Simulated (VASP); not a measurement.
Input of a VASP 6.6.1 run:

Contents of INCAR:

```
SYSTEM = AlSi16
  PREC = Accurate
  ENCUT = 520
  EDIFF = 1E-6
  ISMEAR = -1
  SIGMA = 0.05
  LREAL = Auto
  LASPH = .TRUE.
  NELM = 150
  ALGO = Normal
  ISIF = 2
  LWAVE = .FALSE.
  LCHARG = .FALSE.
  ISPIN = 2
  MAGMOM = 0 0 0 0 0 0 0 0 0 0 0 0 0 0 0 0 1
  LORBIT = 11
  GGA = PE
  NBANDS = 52
```

KPOINTS

```
Automatic mesh
0
G
  2 2 2
  0 0 0
```

Contents of POSCAR:

```
AlSi16
1.0
    0.0000000000      5.4300000000      5.4300000000
    5.4300000000      0.0000000000      5.4300000000
    5.4300000000      5.4300000000      0.0000000000
Si Al
16 1
Direct
    0.0014171575     -0.0039377705      0.0011422966
    0.1234950087      0.1265475961      0.1234036246
   -0.0127994420      0.0040783156      0.5045285203
    0.1236654694      0.1263792324      0.6263241944
    0.0013362134      0.5013727668      0.0010545947
    0.1249076762      0.6248231813      0.1252837981
    0.0011493622      0.5011888577      0.4965558405
    0.1237120688      0.6237559130      0.6262359176
    0.5050884827      0.0050043359     -0.0152692145
    0.6265891730      0.1265832412      0.1233851312
    0.5043017789      0.0042414476      0.5047246336
    0.6255495878      0.1259950553      0.6233280707
    0.4961531672      0.5014118394      0.0010982293
    0.6265136225      0.6235534388      0.1234187500
    0.5039610748      0.4876950430      0.5043284693
    0.6263398672      0.6237291473      0.6262796447
    0.3760020317      0.8767374591      0.3719737990
```

Potentials or basis: VASP PAW PBE potentials, release 64 (Si, Al).

Launch:

```sh
$ cat potpaw_PBE.64/Si/POTCAR potpaw_PBE.64/Al/POTCAR > POTCAR
$ mpirun -np 1 vasp_std > vasp.out
```

**Question.** What does it give for the largest force?

**Answer.** 0.053 eV/Å.

**Question.** Estimate the pressure.

**Answer.** 5.4 GPa.

**Question.** Estimate the net moment.

**Answer.** 0.00 μB per cell.

Forces on the atoms (eV/Å):
```
Si   0.007 -0.002  0.001
Si  -0.011  0.003  0.010
Si  -0.028  0.012  0.034
Si   0.004  0.004  0.000
Si  -0.001  0.000 -0.007
Si  -0.002 -0.003  0.004
Si  -0.002 -0.001  0.000
Si   0.003  0.000 -0.007
Si   0.030  0.026 -0.023
Si  -0.009 -0.009 -0.004
Si  -0.029 -0.032 -0.012
Si   0.000 -0.001  0.002
Si  -0.001  0.007 -0.001
Si   0.001 -0.013  0.012
Si   0.011 -0.027  0.030
Si   0.005  0.005  0.001
Al   0.022  0.030 -0.038
```

Caveat: the k points lie up to 0.50 Å⁻¹ apart.

Run time: the PBE single point behind this (17 atoms in its input) took 4.1 min of wall time on one MPI rank of Intel Xeon 6975P-C (Granite Rapids). The host was shared with other jobs, which can slow a run.
